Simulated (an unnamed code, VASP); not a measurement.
Two plane-wave programs on CaOs

```
Ca Os
1.0
     2.87276    0.00000    0.00000
     0.00000    4.78434    0.00000
    -0.86743    0.00000    5.85579
Ca Os
2 2
Direct
  0.00000 0.00000 0.00000
  0.50000 0.00000 0.50000
  0.22779 0.50000 0.80774
  0.77221 0.50000 0.19226
```

Change from the starting cell: the structure that the rattled cell fell into.

Alike in both runs: task relaxation of cell and atoms; functional PBE; k mesh 6 × 4 × 4; occupations gaussian, width 0.1 eV; no spin polarisation.

|  | VASP | unnamed code |
| --- | --- | --- |
| version | VASP 6.6.1 | unnamed code |
| potentials or method | VASP PAW PBE potentials, release 64 (Ca_sv, Os) | scalar-relativistic, plane waves, PAW |
| plane-wave cutoff (eV) | 600 | 420 |
| valence electrons in the cell | 36 | 52 |

|  | VASP | unnamed code | unnamed code less VASP |
| --- | --- | --- | --- |
| gap on the k mesh at the Fermi level, each at its own relaxed structure (eV) | none | none | - |
| relaxed volume (Å³/atom) | 20.21 | 20.17 | -0.048 |
| relaxed length of the cell vector where the two differ most in proportion (Å) | 2.883 | 2.878 | -0.0044 |

A gap of «none» marks a metal or a gap that the smearing closes. VASP's potentials hold 36 valence electrons a cell and the unnamed code's 52, so a difference there can come from the potentials and not from the codes.

The k mesh is coarse, so the values compare programs but aren't converged. Spin-orbit coupling is off throughout.

Wall times: PBE cell relaxation in the unnamed code, 24 s on one thread of Arm Neoverse V1. The hosts were shared, and the unnamed code was a development build.
